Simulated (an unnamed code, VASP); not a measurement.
# SnTe in VASP and in the unnamed code

The input POSCAR:

```
SnTe
1.0
    0.0000000000      3.1506674698      3.1506674698
    3.1506674698      0.0000000000      3.1506674698
    3.1506674698      3.1506674698      0.0000000000
Sn Te
1 1
Direct
    0.0000000000      0.0000000000      0.0000000000
    0.5000000000      0.5000000000      0.5000000000
```

File INCAR.step1:

```
SYSTEM = SnTe
  PREC = Accurate
  ENCUT = 400
  EDIFF = 1E-5
  ISMEAR = -1
  SIGMA = 0.05
  LREAL = .FALSE.
  LASPH = .TRUE.
  NELM = 120
  ALGO = Normal
  ISIF = 2
  LWAVE = .TRUE.
  LCHARG = .FALSE.
  GGA = PE
  NBANDS = 17
  GGA_COMPAT = .FALSE.
```

INCAR.step2

```
SYSTEM = SnTe
  PREC = Accurate
  ENCUT = 400
  EDIFF = 1E-6
  ISMEAR = -1
  SIGMA = 0.05
  LREAL = .FALSE.
  LASPH = .TRUE.
  NELM = 120
  ALGO = Normal
  ISIF = 2
  LWAVE = .FALSE.
  LCHARG = .FALSE.
  GGA = PE
  LHFCALC = .TRUE.
  HFSCREEN = 0.2079
  PRECFOCK = Normal
  ISTART = 1
  NBANDS = 17
  GGA_COMPAT = .FALSE.
```

The input KPOINTS:

```
regular mesh
0
G
  4 4 4
  0 0 0
```

Input for the unnamed code:

```yaml
crystal:
  lattice:
    - [0.0, 3.150667469835, 3.150667469835]
    - [3.150667469835, 0.0, 3.150667469835]
    - [3.150667469835, 3.150667469835, 0.0]
  atoms:
    - { symbol: Sn, position: [0.0, 0.0, 0.0] }
    - { symbol: Te, position: [0.5, 0.5, 0.5] }
kpoints:
  mp_grid: { grid: [4, 4, 4] }
hamiltonian:
  xc: hse06
  pseudopotentials:
    kind: all_electron
    relativity: scalar
    datasets: crystal
    dataset_attempts: all
    nuclear_model: point
scf:
  occupations: { method: fermi_dirac, width: 0.05 }
  convergence: { dr2_threshold: "1e-9 eV" }
  max_iter: 400
  exx: { singularity: regularized }
  lower_state_search: "off"
output:
  forces: true
  stress: true
```

Alike in both runs: task single point; functional HSE06; k mesh 4 × 4 × 4; occupations fermi-dirac, width 0.05 eV; no spin polarisation.

```csv
,VASP,unnamed code
version,VASP 6.6.1,unnamed-code development build
potentials or method,"VASP PAW PBE potentials, release 64 (Sn_d, Te), cutoff 400 eV","plane waves, all-electron PAW datasets generated for the crystal"
```

|  | VASP | unnamed code | unnamed code less VASP |
| --- | --- | --- | --- |
| gap on the k mesh at the Fermi level (eV) | 0.01 | 0.09 | +0.078 |

The unnamed code ran all-electron here, and VASP with PAW potentials.

The k mesh is coarse, so the values compare programs but aren't converged. Neither program's run includes spin-orbit coupling.

The command was `mpirun -np 1 vasp_std > vasp.out`.
